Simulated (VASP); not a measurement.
Wanted: the native input for a VASP 6.6.1 run.

```yaml
Task: single point
Functional: LDA
Potentials_or_basis: VASP PAW LDA potentials, release 64 (Mn_pv, Pd, N)
Cutoff: 600 eV
k_mesh: 5 × 5 × 5
Occupations: fermi-dirac, width 0.15 eV
Spin: collinear spin, ferromagnetic start
Starting_moments: "[5.2, 5.2, 5.2, 0.0, 0.0] μB"
Hubbard_terms: Mn d U = 5.0 eV
Dipole_correction: no
Further_INCAR_settings: ALGO = Normal; EDIFF = 1e-06; NBANDS = 39
```

The structure of Mn3PdN lies in POSCAR:

```
Mn3PdN
1.0
    3.9790000000      0.0000000000      0.0000000000
    0.0000000000      3.9790000000      0.0000000000
    0.0000000000      0.0000000000      3.9790000000
Mn Pd N
3 1 1
Direct
    0.0000000000      0.5000000000      0.5000000000
    0.5000000000      0.0000000000      0.5000000000
    0.5000000000      0.5000000000      0.0000000000
    0.0000000000      0.0000000000      0.0000000000
    0.5000000000      0.5000000000      0.5000000000
```

One way to write it, as run:

INCAR

```
SYSTEM = Mn3PdN
PREC = Accurate ; ENCUT = 600
EDIFF = 1E-6 ; ISMEAR = -1
SIGMA = 0.15 ; LREAL = .FALSE.
LASPH = .TRUE. ; NELM = 200
ALGO = Normal ; ISIF = 2
LWAVE = .FALSE. ; LCHARG = .FALSE.
ISPIN = 2 ; MAGMOM = 5.2 5.2 5.2 0 0
LORBIT = 11 ; LMAXMIX = 4
LDAU = .TRUE. ; LDAUTYPE = 2
LDAUL = 2 -1 -1 ; LDAUU = 5 0 0
LDAUJ = 0 0 0 ; LDAUPRINT = 1
NBANDS = 39 ; GGA_COMPAT = .FALSE.
```

KPOINTS

```
Automatic mesh
0
G
  5 5 5
  0 0 0
```

Potentials or basis: VASP PAW LDA potentials, release 64 (Mn_pv, Pd, N).

Command:

```console
$ cat potpaw_LDA.64/Mn_pv/POTCAR potpaw_LDA.64/Pd/POTCAR potpaw_LDA.64/N/POTCAR > POTCAR
$ mpirun -np 1 vasp_std > vasp.out
```

It gave:

```
Pressure                                              : 4.8 GPa
Net moment                                            : 12.20 μB per cell
Site moments                                          : Mn +4.02; Pd +0.10; N -0.16 μB
Valence electrons inside the program's atomic spheres : Mn 11.62; Pd 9.57; N 3.75
```

Caveat: the cell stands under pressure; the run started ferromagnetic, and an antiferromagnetic order may lie lower in energy.

Run time: 50 s on 1 thread of Intel Xeon 8481C, on a shared host, peak memory 0.19 GiB.
